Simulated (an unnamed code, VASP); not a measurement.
# PbSO in VASP and in the unnamed code

```
Pb O S
1.0
     3.42755    0.00000    0.00000
    -1.71378    2.96835    0.00000
     0.00000    0.00000   29.78068
Pb O S
1 1 1
Direct
  0.33333 0.66667 0.30992
  0.66667 0.33333 0.34731
  0.66667 0.33333 0.24940
```

Change from the starting cell: hydrostatic strain -1.5%.

Alike in both runs: task single point; functional HSE06; k mesh 6 × 6 × 1; occupations fermi-dirac, width 0.02 eV; no spin polarisation.

|  | VASP | unnamed code |
| --- | --- | --- |
| version | VASP 6.6.1 | unnamed code |
| potentials or method | VASP PAW PBE potentials, release 64 (Pb_d, O, S) | plane waves, PAW |
| plane-wave cutoff (eV) | 520 | 420 |
| valence electrons in the cell | 26 | 26 |

The unnamed code gave:

* rms of the force components (eV/Å): 0.226

Question: Which values does VASP return?

Answer: rms of the force components (eV/Å): 0.232.

Atom by atom the forces differ by 0.023 eV/Å (rms over components). The unnamed code's warnings: filled band counts differ across k points, stress exchange threshold loose, stress scf threshold loose, xc potential rough in thin density.

Neither program's run includes spin-orbit coupling.

Time and hardware:

|  | VASP | unnamed code |
| --- | --- | --- |
| wall time | not given | 5.3 min |
| run on | 1 core | 4 threads |
| processor | Intel Xeon 8259CL | Intel Xeon at 2.5 GHz (Skylake/Cascade Lake) |
| launch command | `mpirun -np 1 vasp_std > vasp.out` | `dft run input.yaml --threads 4 --pin off --max-ram 5529MiB --backend cpu --events-out ev --progress --plain --runs-dir out` |

Each run was timed once on a host shared with other jobs, which can slow it. A run may also have computed things that aren't shown. The unnamed code was a development build. These times show the scale of the cost.
